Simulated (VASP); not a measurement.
Here is a VASP 6.6.1 calculation.

File INCAR:

```
ALGO = Normal
EDIFF = 1E-6
ENCUT = 500
GGA = PS
GGA_COMPAT = F
ISIF = 2
ISMEAR = 0
LASPH = T
LCHARG = T
LELF = T
LREAL = F
LVHAR = T
LWAVE = F
NBANDS = 11
NELM = 120
PREC = Accurate
SIGMA = 0.1
```

The input KPOINTS:

```
k-points
0
Gamma
  18 18 18
```

File POSCAR:

```
Pt
1.0
    0.0000000000      1.9589913070      1.9589913070
    1.9589913070      0.0000000000      1.9589913070
    1.9589913070      1.9589913070      0.0000000000
Pt
1
Direct
    0.0000000000      0.0000000000      0.0000000000
```

Potentials or basis: VASP PAW PBE potentials, release 64 (Pt).

Command:

```bash
$ cat potpaw_PBE.64/Pt/POTCAR > POTCAR
$ mpirun -np 1 vasp_std > vasp.out
```

What does it give for the band gap on the k mesh?

Zero (bands 5 and 6 overlap by 2.24 eV).

Estimate the pressure.

-0.4 GPa.

Caveat: the PAW data sets were made with another functional, which shifts forces and pressure a little; spin-orbit coupling is left out, which moves the levels of the heavy elements.

Run time: the PBEsol single point behind this took 21 s of wall time on one MPI rank of Intel Xeon 8481C. The host was shared, so the time is rough.
